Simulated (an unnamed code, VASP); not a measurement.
## Au: VASP beside the unnamed code

Contents of INCAR:

```
SYSTEM = Au
ALGO = Fast ; EDIFF = 1E-6
ENCUT = 520 ; GGA = PS
ISIF = 2 ; ISMEAR = 0
LASPH = .TRUE. ; LCHARG = .TRUE.
LELF = .TRUE. ; LREAL = .FALSE.
LVHAR = .TRUE. ; LWAVE = .FALSE.
NBANDS = 18 ; NELM = 60
PREC = Accurate ; SIGMA = 0.15
```

File KPOINTS:

```
k-points
0
G
  18 18 10
  0 0 0
```

Contents of POSCAR:

```
Au
1.0
    2.7549984899      0.0000000000      0.0000000000
   -1.3774992450      2.3858986797      0.0000000000
    0.0000000000      0.0000000000      5.1240000000
Au
2
Direct
    0.3333333333      0.6666666667      0.7500000000
    0.6666666667      0.3333333333      0.2500000000
```

Input for the unnamed code:

```yaml
crystal:
  lattice:
    - [2.7549984899, 0.0, 0.0]
    - [-1.377499245, 2.3858986797, 0.0]
    - [0.0, 0.0, 5.124]
  atoms:
    - { symbol: Au, position: [0.3333333333, 0.6666666667, 0.75] }
    - { symbol: Au, position: [0.6666666667, 0.3333333333, 0.25] }
basis:
  ecutwfc: 420
kpoints:
  mp_grid: { grid: [18, 18, 10] }
hamiltonian:
  xc: pbesol
scf:
  occupations: { method: gaussian, width: 0.15 }
output:
  forces: true
  stress: true
  eigenvalues: true
  write_density: true
  write_potential: true
  elf: true
  volumetric_format: npy
```

Change from the starting cell: strain -0.050 along x and y, +0.050 along z, atoms carried along.

Alike in both runs: task single point; functional PBEsol; k mesh 18 × 18 × 10; occupations gaussian, width 0.15 eV; no spin polarisation.

|  | VASP | unnamed code |
| --- | --- | --- |
| version | VASP 6.6.1 | unnamed code |
| potentials or method | VASP PAW PBE potentials, release 64 (Au) | scalar-relativistic, plane waves, PAW |
| plane-wave cutoff (eV) | 520 | 420 |
| valence electrons in the cell | 22 | 38 |

The unnamed code gave:

```
gap on the k mesh at the Fermi level (eV)                     : none
pressure (GPa)                                                : 5.3
traceless stress, the component that is largest in VASP (GPa) : -8.22
```

Q: What did VASP give for the same quantities?

A: gap on the k mesh at the Fermi level (eV): none; pressure (GPa): 5.0; traceless stress, the component that is largest in VASP (GPa): -8.16.

VASP's potentials were made for PBE, not for PBEsol. A gap of «none» marks a metal or a gap that the smearing closes. The functional is the same, so the differences come from potentials, cutoffs and numerics. VASP's potentials hold 22 valence electrons a cell and the unnamed code's 38, so a difference there can come from the potentials and not from the codes.

Neither program's run includes spin-orbit coupling.

How long it took:

- unnamed code: 9.1 s of wall time on 1 thread of an Arm Neoverse V1, started by `dft run input.yaml --threads 1 --pin off --max-ram 2560MiB --backend cpu --events-out ev --progress --plain --runs-dir out`.

Each time is that of a single run on a shared host, so it is rough. A time includes anything else that the run computed. The unnamed code was a development build.
